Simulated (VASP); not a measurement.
Set up this calculation in VASP 6.6.1, as the native input.

```yaml
Task: single point
Functional: PBE
Potentials_or_basis: VASP PAW PBE potentials, release 64 (Ru_pv)
Cutoff: 500 eV
k_mesh: 16 × 16 × 8
Occupations: gaussian, width 0.1 eV
Spin: no spin polarisation
Dipole_correction: no
Further_INCAR_settings: ALGO = Normal; EDIFF = 1e-06; NBANDS = 21
```

The structure of Ru lies in POSCAR:

```
Ru
1.0
    2.8068879973     -0.0032199012      0.0024352194
   -1.4062325149      2.4620888926      0.0045937519
    0.0038537100      0.0106191120      4.5161627490
Ru
2
Direct
    0.2957032102      0.6498142994      0.2390562601
    0.7042967898      0.3501857006      0.7609437399
```

This cell differs from its parent crystal: atoms moved at random and the cell strained at random.

One way to write it, as run:

INCAR

```
PREC = Accurate
ENCUT = 500
EDIFF = 1E-6
ISMEAR = 0
SIGMA = 0.1
LREAL = False
LASPH = True
NELM = 120
ALGO = Normal
ISIF = 2
LWAVE = False
LCHARG = False
GGA = PE
NBANDS = 21
GGA_COMPAT = False
```

KPOINTS

```
Automatic mesh
0
Gamma
  16 16 8
```

Potentials or basis: VASP PAW PBE potentials, release 64 (Ru_pv).

Command:

```console
$ cat potpaw_PBE.64/Ru_pv/POTCAR > POTCAR
$ mpirun -np 1 vasp_std > vasp.out
```

It gave:

```yaml
Pressure: -26.7 GPa
Largest_force: 0.872 eV/Å
Band_gap_on_the_k_mesh: zero (bands 14 and 15 overlap by 2.34 eV)
```

Caveat: the cell differs from its parent crystal (atoms moved at random and the cell strained at random); the stress differs along the axes, from -29 to -24 GPa.

Wall time 11 min on 1 thread of Oxide Virtual Turin-like Processor, on a shared host, peak memory 0.52 GiB.
